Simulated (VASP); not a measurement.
# Ge (Fd-3m) in VASP: single point with PBE

Aim: the single point of Ge with PBE.

All numbers are computed with VASP 6.6.1; they aren't measurements. Logs are shortened: lines on timing, memory, paths and dates and some standing lists are left out, and cuts for length are marked.

### 1 The cell of the first run

It takes space group Fd-3m (No. 227, cubic). Conventional cell: a = 5.762 Å, b = 5.762 Å, c = 5.762 Å, α = 90.00°, β = 90.00°, γ = 90.00°. Ge (site symmetry -43m) has 4 Ge at 2.49 Å within 3.3 Å.

### 2 Single point, PBE

The input, POSCAR:

```
Ge
1.0
    0.0000000000      2.8807770258      2.8807770258
    2.8807770258      0.0000000000      2.8807770258
    2.8807770258      2.8807770258      0.0000000000
Ge
2
Direct
    0.0000000000      0.0000000000      0.0000000000
    0.2500000000      0.2500000000      0.2500000000
```

The input, INCAR.step1:

```
SYSTEM = Ge
PREC = Accurate ; ENCUT = 410
EDIFF = 1E-6 ; ISMEAR = 0
SIGMA = 0.1 ; LREAL = .FALSE.
LASPH = .TRUE. ; NELM = 120
ALGO = Normal ; ISIF = 2
LWAVE = .FALSE. ; LCHARG = .TRUE.
GGA = PE ; NBANDS = 21
GGA_COMPAT = .FALSE. ; NEDOS = 2001
LORBIT = 11
```

The input, KPOINTS.step1:

```
regular mesh
0
G
  12 12 12
  0 0 0
```

The input, INCAR.step2:

```
SYSTEM = Ge
PREC = Accurate ; ENCUT = 410
EDIFF = 1E-6 ; ISMEAR = -5
SIGMA = 0.1 ; LREAL = .FALSE.
LASPH = .TRUE. ; NELM = 120
ALGO = Normal ; ISIF = 2
LWAVE = .FALSE. ; LCHARG = .FALSE.
GGA = PE ; LORBIT = 11
NBANDS = 21 ; NEDOS = 1001
ICHARG = 11 ; GGA_COMPAT = .FALSE.
```

The input, KPOINTS.step2:

```
regular mesh
0
G
  18 18 18
  0 0 0
```

Potentials or basis: VASP PAW PBE potentials, release 64 (Ge_d).

The run is started by

```console
> cat potpaw_PBE.64/Ge_d/POTCAR > POTCAR
> cp INCAR.step1 INCAR
> cp KPOINTS.step1 KPOINTS
> mpirun -np 1 vasp_std > vasp.out
> cp INCAR.step2 INCAR
> cp KPOINTS.step2 KPOINTS
> mpirun -np 1 vasp_std > vasp.out
```

OUTCAR:

```text
SYSTEM = Ge
   PREC = Accurate
   ENCUT = 410
   EDIFF = 1E-6
   ISMEAR = -5
   LREAL = .FALSE.
   LASPH = .TRUE.
   NELM = 120
   ISIF = 2
   GGA = PE
   LORBIT = 11
   ICHARG = 11

 ion  position               nearest neighbor table
   1  0.000  0.000  0.000-   2 2.49   2 2.49   2 2.49   2 2.49
   2  0.250  0.250  0.250-   1 2.49   1 2.49   1 2.49   1 2.49

  LATTYP: Found a face centered cubic cell.
 ALAT       =     5.7615540516

  Lattice vectors:

 A1 = (   0.0000000000,   2.8807770258,   2.8807770258)
 A2 = (   2.8807770258,   0.0000000000,   2.8807770258)
 A3 = (   2.8807770258,   2.8807770258,   0.0000000000)

Analysis of symmetry for initial positions (statically):
=====================================================================
 Subroutine PRICEL returns:
 Original cell was already a primitive cell.

 Routine SETGRP: Setting up the symmetry group for a
 face centered cubic supercell.

 Subroutine GETGRP returns: Found 48 space group operations
 (whereof 24 operations were pure point group operations)
 out of a pool of 48 trial point group operations.

The static configuration has the point symmetry T_d .
 The point group associated with its full space group is O_h .

Analysis of symmetry for dynamics (positions and initial velocities):
=====================================================================
 Subroutine PRICEL returns:
 Original cell was already a primitive cell.

 Routine SETGRP: Setting up the symmetry group for a
 face centered cubic supercell.

 Subroutine GETGRP returns: Found 48 space group operations
 (whereof 24 operations were pure point group operations)
 out of a pool of 48 trial point group operations.

The dynamic configuration has the point symmetry T_d .
 The point group associated with its full space group is O_h .

 Subroutine INISYM returns: Found 48 space group operations
 (whereof 24 operations are pure point group operations),
 and found     1 'primitive' translations

----------------------------------------------------------------------------------------

                                     Primitive cell

  volume of cell :      47.8144

  direct lattice vectors                    reciprocal lattice vectors
     0.000000000  2.880777026  2.880777026    -0.173564283  0.173564283  0.173564283
     2.880777026  0.000000000  2.880777026     0.173564283 -0.173564283  0.173564283
     2.880777026  2.880777026  0.000000000     0.173564283  0.173564283 -0.173564283

  length of vectors
     4.074033940  4.074033940  4.074033940     0.300622157  0.300622157  0.300622157

  position of ions in fractional coordinates (direct lattice)
     0.000000000  0.000000000  0.000000000
     0.250000000  0.250000000  0.250000000

  ion indices of the primitive-cell ions
   primitive index   ion index
                 1           1
                 2           2

----------------------------------------------------------------------------------------

 KPOINTS: regular mesh

Automatic generation of k-mesh.
 Grid dimensions read from file:
 generate k-points for:   18   18   18

 Generating k-lattice:

  Cartesian coordinates                     Fractional coordinates (reciprocal lattice)
    -0.009642460  0.009642460  0.009642460     0.055555556  0.000000000  0.000000000
     0.009642460 -0.009642460  0.009642460     0.000000000  0.055555556  0.000000000
     0.009642460  0.009642460 -0.009642460     0.000000000  0.000000000  0.055555556

  Length of vectors
     0.016701231  0.016701231  0.016701231

  Shift w.r.t. Gamma in fractional coordinates (k-lattice)
     0.000000000  0.000000000  0.000000000

 TETIRR: Found    806 inequivalent tetrahedra from    34992

 Subroutine IBZKPT returns following result:
 ===========================================

 Found    195 irreducible k-points:

 Following reciprocal coordinates:
            Coordinates               Weight
  0.000000  0.000000  0.000000      1.000000
  0.055556  0.000000  0.000000      8.000000
  0.111111  0.000000  0.000000      8.000000
  0.166667  0.000000  0.000000      8.000000
  0.222222  0.000000  0.000000      8.000000
  0.277778  0.000000  0.000000      8.000000
[... 16 lines left out ...]
 -0.277778  0.055556  0.000000     24.000000
 -0.222222  0.055556  0.000000     24.000000
 [... further k-points ...]
   k-points           NKPTS =    195   k-points in BZ     NKDIM =    195   number of bands    NBANDS=     21
   number of dos      NEDOS =   1001   number of ions     NIONS =      2
   total plane-waves  NPLWV =  21952
   dimension x,y,z NGX =    28 NGY =   28 NGZ =   28
   dimension x,y,z NGXF=    56 NGYF=   56 NGZF=   56
   ions per type =               2
   NGX,Y,Z   is equivalent  to a cutoff of  11.43, 11.43, 11.43 a.u.
   NGXF,Y,Z  is equivalent  to a cutoff of  22.85, 22.85, 22.85 a.u.
 SYSTEM =  Ge
   PREC   = accura    normal or accurate (medium, high low for compatibility)
   ISTART =      0    job   : 0-new  1-cont  2-samecut
   ICHARG =     11    charge: 1-file 2-atom 10-const
   ISPIN  =      1    spin polarized calculation?
   LNONCOLLINEAR =      F non collinear calculations
   LSORBIT =      F    spin-orbit coupling
   LASPH  =      T    aspherical Exc in radial PAW
   ENCUT  =  410.0 eV  30.13 Ry    5.49 a.u.   6.73  6.73  6.73*2*pi/ulx,y,z
   NELM   =    120;   NELMIN=  2; NELMDL=  0     # of ELM steps
   EDIFF  = 0.1E-05   stopping-criterion for ELM
   LREAL  =      F    real-space projection
[... 7 lines left out ...]
   TEBEG  =    0.0;   TEEND  =   0.0 temperature during run
   PSTRESS=    0.0 pullay stress
   NELECT =      28.0000    total number of electrons
   NUPDOWN=      -1.0000    fix difference up-down
   EMIN   =  10.00;   EMAX   =-10.00  energy-range for DOS
   EFERMI =   0.00;   METHOD = LEGACY
   ISMEAR =    -5;   SIGMA  =   0.10  broadening in eV -4-tet -1-fermi 0-gaus
   EFERMI_NEDOS =   21; number of points for ismear=-14 and -15
   IALGO  =     38    algorithm
   IMIX   =      4    mixing-type and parameters
     AMIX     =   0.40;   BMIX     =  1.00
     AMIX_MAG =   1.60;   BMIX_MAG =  1.00
  volume/ion in A,a.u.               =      23.91       161.33
  Fermi-wavevector in a.u.,A,eV,Ry     =   1.369645  2.588253 25.523524  1.875926
  Thomas-Fermi vector in A             =   2.495501
   LORBIT       =     11    0 simple, 1 ext, 2 COOP (PROOUT), +10 PAW based schemes
   GGA     = PE    functional components
   LHFCALC =     F    Hartree Fock is set to
   AEXX    =    0.0000 exact exchange contribution
   IVDW    =     0    specifies the selected vdW correction
   LEPSILON=     F    determine dielectric tensor
   LRPA    =     F    only Hartree local field effects (RPA)
 non-spin polarized calculation
 Fermi weights with tetrahedron method with Bloechl corrections
  energy-cutoff  :      410.00
  volume of cell :       47.81
 maximum number of plane-waves:       934

 number of electron      27.9999983 magnetization

 Free energy of the ion-electron system (eV)
  ---------------------------------------------------
  ext. energy  EPLUGINS =         0.00000000
  ---------------------------------------------------
  free energy    TOTEN  =        -9.03795666 eV

  energy without entropy =       -9.03795666  energy(sigma->0) =       -9.03795666

 E-fermi :   4.4731     XC(G=0):  -9.6689

 val. band max:        4.4714151174   @ k =   0.0000   0.0000   0.0000
 cond. band min:       4.4714167095   @ k =   0.0000   0.0000   0.0000
 fundamental gap:      0.0000015921
 Fermi energy:         4.4730871615

 k-point     1 :       0.0000    0.0000    0.0000
  band No.  band energies     occupation
      1     -20.2665      2.00000
      2     -20.2665      2.00000
      3     -20.2665      2.00000
      4     -20.2341      2.00000
      5     -20.2341      2.00000
      6     -20.0520      2.00000
[... 13 lines left out ...]
     20      13.8132      0.00000
     21      13.8132      0.00000

 k-point     2 :       0.0556    0.0000    0.0000
  band No.  band energies     occupation
      1     -20.2684      2.00000
      2     -20.2684      2.00000
      3     -20.2662      2.00000
      4     -20.2320      2.00000
      5     -20.2320      2.00000
      6     -20.0556      2.00000
[... 13 lines left out ...]
     20      13.5175      0.00000
     21      13.5175      0.00000

 k-point     3 :       0.1111    0.0000    0.0000
  band No.  band energies     occupation
      1     -20.2724      2.00000
      2     -20.2724      2.00000
      3     -20.2647      2.00000
      4     -20.2264      2.00000
      5     -20.2264      2.00000
      6     -20.0615      2.00000
[... 13 lines left out ...]
     20      13.0683      0.00000
     21      13.0683      0.00000

 k-point     4 :       0.1667    0.0000    0.0000
  band No.  band energies     occupation
      1     -20.2767      2.00000
      2     -20.2767      2.00000
      3     -20.2627      2.00000
      4     -20.2196      2.00000
      5     -20.2196      2.00000
      6     -20.0675      2.00000
[... 13 lines left out ...]
     20      12.7526      0.00000
     21      12.7526      0.00000

 k-point     5 :       0.2222    0.0000    0.0000
  band No.  band energies     occupation
      1     -20.2806      2.00000
      2     -20.2806      2.00000
      3     -20.2604      2.00000
      4     -20.2129      2.00000
      5     -20.2129      2.00000
      6     -20.0729      2.00000
[... 13 lines left out ...]
     20      12.6642      0.00000
     21      12.6642      0.00000

 k-point     6 :       0.2778    0.0000    0.0000
  band No.  band energies     occupation
      1     -20.2836      2.00000
      2     -20.2836      2.00000
      3     -20.2575      2.00000
      4     -20.2072      2.00000
      5     -20.2072      2.00000
      6     -20.0772      2.00000
[... 13 lines left out ...]
     20      12.8521      0.00000
     21      12.8521      0.00000

 k-point     7 :       0.3333    0.0000    0.0000
  band No.  band energies     occupation
      1     -20.2856      2.00000
      2     -20.2856      2.00000
      3     -20.2549      2.00000
      4     -20.2028      2.00000
      5     -20.2028      2.00000
      6     -20.0802      2.00000
[... 13 lines left out ...]
     20      13.3150      0.00000
     21      13.3150      0.00000
[... 291 lines left out ...]
      1     -20.2902      2.00000
      2     -20.2888      2.00000
      3     -20.2476      2.00000
      4     -20.1978      2.00000
      5     -20.1953      2.00000
      6     -20.0861      2.00000
[... 13 lines left out ...]
     20      14.6375      0.00000
     21      15.0091      0.00000

 k-point    21 :      -0.3889    0.0556    0.0000
  band No.  band energies     occupation
      1     -20.2889      2.00000
      2     -20.2889      2.00000
      3     -20.2490      2.00000
      4     -20.2002      2.00000
      5     -20.1953      2.00000
      6     -20.0871      2.00000
[... 13 lines left out ...]
     20      13.7583      0.00000
     21      15.0889      0.00000

 k-point    22 :      -0.3333    0.0556    0.0000
  band No.  band energies     occupation
      1     -20.2883      2.00000
      2     -20.2870      2.00000
      3     -20.2515      2.00000
      4     -20.2035      2.00000
      5     -20.1970      2.00000
      6     -20.0869      2.00000
[... 13 lines left out ...]
     20      13.0213      0.00000
     21      14.3107      0.00000

 k-point    23 :      -0.2778    0.0556    0.0000
  band No.  band energies     occupation
      1     -20.2868      2.00000
      2     -20.2844      2.00000
      3     -20.2548      2.00000
      4     -20.2076      2.00000
      5     -20.2006      2.00000
      6     -20.0849      2.00000
[... 13 lines left out ...]
     20      12.5019      0.00000
     21      13.6972      0.00000

 k-point    24 :      -0.2222    0.0556    0.0000
  band No.  band energies     occupation
      1     -20.2843      2.00000
      2     -20.2808      2.00000
      3     -20.2584      2.00000
      4     -20.2128      2.00000
      5     -20.2060      2.00000
      6     -20.0811      2.00000
[... 13 lines left out ...]
     20      12.4884      0.00000
     21      13.3094      0.00000

 [... further k-points ...]

------------------------ aborting loop because EDIFF is reached ----------------------------------------

  FORCE on cell =-STRESS in cart. coord.  units (eV):
  Direction    XX          YY          ZZ          XY          YZ          ZX
  --------------------------------------------------------------------------------------
  -------------------------------------------------------------------------------------
  Total       -0.2023658     -0.2023658     -0.2023658      0.0000000      0.0000000      0.0000000
  in kB       -6.7809208     -6.7809208     -6.7809208      0.0000000      0.0000000      0.0000000
  external PRESSURE =      -6.7809208 kB  Pullay stress =       0.0000000 kB

 VOLUME and BASIS-vectors are now :
 -----------------------------------------------------------------------------
  energy-cutoff  :      410.00
  volume of cell :       47.81
      direct lattice vectors                 reciprocal lattice vectors
     0.000000000  2.880777026  2.880777026    -0.173564283  0.173564283  0.173564283
     2.880777026  0.000000000  2.880777026     0.173564283 -0.173564283  0.173564283
     2.880777026  2.880777026  0.000000000     0.173564283  0.173564283 -0.173564283

 POSITION                                       TOTAL-FORCE (eV/Angst)
 -----------------------------------------------------------------------------------
      0.00000      0.00000      0.00000        -0.000000     -0.000000     -0.000000
      1.44039      1.44039      1.44039         0.000000      0.000000      0.000000
 -----------------------------------------------------------------------------------
    total drift:                                0.000000      0.000000      0.000000

  FREE ENERGIE OF THE ION-ELECTRON SYSTEM (eV)
  ---------------------------------------------------
  free  energy   TOTEN  =        -9.0379566601 eV

  energy  without entropy=       -9.0379566601  energy(sigma->0) =       -9.03795666

 total charge

# of ion       s       p       d       tot
------------------------------------------
    1        1.136   1.209  10.015  12.361
    2        1.136   1.209  10.015  12.361
--------------------------------------------------
tot          2.273   2.417  20.031  24.721
```

Wall time 5 min (1 thread of Intel Xeon 8481C, shared host); peak memory 0.22 GiB.

What came out:

```yaml
Valence_electrons_inside_the_program's_atomic_spheres: Ge 12.36
```
